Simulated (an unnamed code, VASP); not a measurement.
## One calculation of BaTiO3, two programs

```
Ba Ti O
1.0
     4.06224    0.00000    0.00000
     0.00000    2.89269    2.90161
     0.00000   -2.89269    2.90161
Ba Ti O
1 1 3
Cartesian
  0.0000 0.0000 0.0000
  2.0311 0.0000 2.9475
  0.0000 0.0000 2.8558
  2.0311 -1.4209 4.3415
  2.0311 1.4209 4.3415
```

Change from the starting cell: volume scaled by 1.06, PAW files.

Alike in both runs: task electric field gradients; functional PBE; k mesh 8 × 8 × 8; occupations fermi-dirac, width 0.05 eV; no spin polarisation.

```csv
,VASP,unnamed code
version,VASP 6.6.1,unnamed code
potentials or method,"VASP PAW PBE potentials, release 64 (Ba_sv, Ti_sv, O_h)","PAW with the unnamed code's default frozen-core files, scalar-relativistic"
plane-wave cutoff (eV),1000,420
valence electrons in the cell,40,40
```

```tsv
	VASP	unnamed code	unnamed code less VASP
rms of the force components (eV/Å)	0.154	0.159	+0.0045
size of Vzz on the site where it differs most (V/Å²)	29.3	30.1	+0.78
```

Atom by atom the forces differ by 0.006 eV/Å (rms over components).

Neither program's run includes spin-orbit coupling.

Run times:

|  | VASP | unnamed code |
| --- | --- | --- |
| wall time | not given | 11 s |
| run on | 1 core | 2 threads |
| processor | Intel Xeon Platinum 8259CL (Skylake/Cascade Lake) | Arm Neoverse V1 |
| launch command | `mpirun -np 1 vasp_std > vasp.out` | `dft run input.yaml --threads 2 --pin off --max-ram 6144MiB --backend cpu --events-out ev --progress --plain --runs-dir out` |

Each run was timed once on a host shared with other jobs, which can slow it. A run may also have computed things that aren't shown. The unnamed code was a development build.
